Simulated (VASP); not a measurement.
Here is a VASP 6.6.1 calculation.

INCAR

```
PREC = Accurate
ENCUT = 520
EDIFF = 1E-7
ISMEAR = 0
SIGMA = 0.1
LREAL = False
LASPH = True
NELM = 100
ALGO = Normal
ISIF = 2
LWAVE = False
LCHARG = False
GGA = PE
NBANDS = 22
```

The input KPOINTS:

```
Automatic mesh
0
Gamma
  3 3 6
```

File POSCAR:

```
Si2Br3
1.0
    7.5821557576      0.0000000000      0.0000000000
   -3.7910778788      6.5663395015      0.0000000000
    0.0000000000      0.0000000000      3.5757524725
Si Br
2 3
Direct
    0.3333333333      0.6666666667      0.5000000000
    0.6666666667      0.3333333333      0.5000000000
    0.5000000000      0.0000000000      0.0000000000
    0.0000000000      0.5000000000      0.0000000000
    0.5000000000      0.5000000000      0.0000000000
```

Potentials or basis: VASP PAW PBE potentials, release 64 (Si, Br).

Command:

```console
$ cat potpaw_PBE.64/Si/POTCAR potpaw_PBE.64/Br/POTCAR > POTCAR
$ mpirun -np 1 vasp_std > vasp.out
```

Problem. Predict the band gap on the k mesh.

Solution. Zero (an odd number of electrons rules out a gap without spin polarisation).

Problem. Estimate the pressure.

Solution. 0.1 GPa.

Stress tensor (GPa, compression positive):
```
 0.26  0.00  0.00
 0.00  0.26  0.00
 0.00  0.00 -0.15
```

Caveat: an odd number of electrons without spin polarisation forces a metal; a magnetic or distorted state may lie lower.

Cost: the PBE single point behind this (5 atoms in its input) took 50 s on one MPI rank of Intel Xeon Platinum 8488C (Sapphire Rapids). The host was shared with other jobs.
